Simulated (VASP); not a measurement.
Crystal: CmCl2.

```
Cm Cl
1.0
     0.00000    3.32501    3.32501
     3.32501    0.00000    3.32501
     3.32501    3.32501    0.00000
Cm Cl
1 2
Direct
  0.00000 0.00000 0.00000
  0.25000 0.25000 0.25000
  0.75000 0.75000 0.75000
```

Base run:

```yaml
Program: VASP 6.6.1
Functional: PBEsol
Potentials_or_basis: VASP PAW PBE potentials, release 64 (Cm, Cl)
Cutoff: 520 eV
k_mesh: 8 × 8 × 8
Occupations: gaussian, width 0.05 eV
Spin: collinear spin
Starting_moments: "[6.77, 0.0, 0.0] μB"
```

Its results: pressure -0.7 GPa; net moment 6.51 μB per cell; site moments Cm +6.30; Cl -0.01 μB.

Task: The run is repeated on the same cell with these changes: k mesh from 8 × 8 × 8 to 4 × 4 × 4; further incar settings from ALGO = Normal; EDIFF = 1e-06; NBANDS = 27 to ALGO = Normal; EDIFF = 1e-07; NBANDS = 27. What comes out?

Result: Pressure -0.6 GPa; net moment 6.38 μB per cell; site moments Cm +6.25; Cl -0.01 μB.

Caveats: some runs use coarse meshes; the magnetic or orbital state may not be the lowest; the PAW data sets were made with another functional, which shifts forces and pressure a little.

Cost: of two timed runs behind this (PBEsol single point; inputs of 3 atoms), the shorter needed 1.7 min of wall time and the longer 4.3 min, on one MPI rank of Intel Xeon Platinum 8488C (Sapphire Rapids). Launch command: `mpirun -np 1 vasp_std > vasp.out`. The hosts were shared, so the times are rough.
